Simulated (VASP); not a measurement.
In2SbAs, 8 atoms in the cell. Symmetry: P-4m2, No. 115, tetragonal system. The conventional cell has a = 4.486 Å, b = 4.486 Å, c = 12.638 Å, α = 90.00°, β = 90.00°, γ = 90.00°. As (site symmetry 2mm) has 4 In at 2.68 Å within 3.5 Å. Within 3.5 Å of In (site symmetry -4m2) lie 4 As at 2.68 Å. In (site symmetry 2mm) has 2 As at 2.68 Å and 2 Sb at 2.81 Å within 3.5 Å. In (site symmetry -4m2) has 4 Sb at 2.81 Å within 3.7 Å. Within 3.7 Å of Sb (site symmetry 2mm) lie 4 In at 2.81 Å. 

```yaml
Program: VASP 6.6.1
Task: single point
Functional: r2SCAN
Potentials_or_basis: VASP PAW PBE potentials, release 64 (As, In_d, Sb)
Cutoff: 550 eV
k_mesh: 6 × 6 × 2
Occupations: fermi-dirac, width 0.02 eV
Spin: no spin polarisation
Dipole_correction: no
Further_INCAR_settings: ALGO = Normal; EDIFF = 1e-06; NBANDS = 46
```

Potentials or basis: VASP PAW PBE potentials, release 64 (As, In_d, Sb).

Run with:

```bash
$ cat potpaw_PBE.64/As/POTCAR potpaw_PBE.64/In_d/POTCAR potpaw_PBE.64/Sb/POTCAR > POTCAR
$ cp INCAR.step1 INCAR
$ mpirun -np 1 vasp_std > vasp.out
$ cp INCAR.step2 INCAR
$ mpirun -np 1 vasp_std > vasp.out
```

Hardware: 1 thread of Oxide Virtual Turin-like Processor, with other jobs on the host.

Task: How long does it take, and how much memory?

Result: It took 16 min on 1 thread of Oxide Virtual Turin-like Processor, on a shared host, peak memory 0.49 GiB. Counts: k points 20.
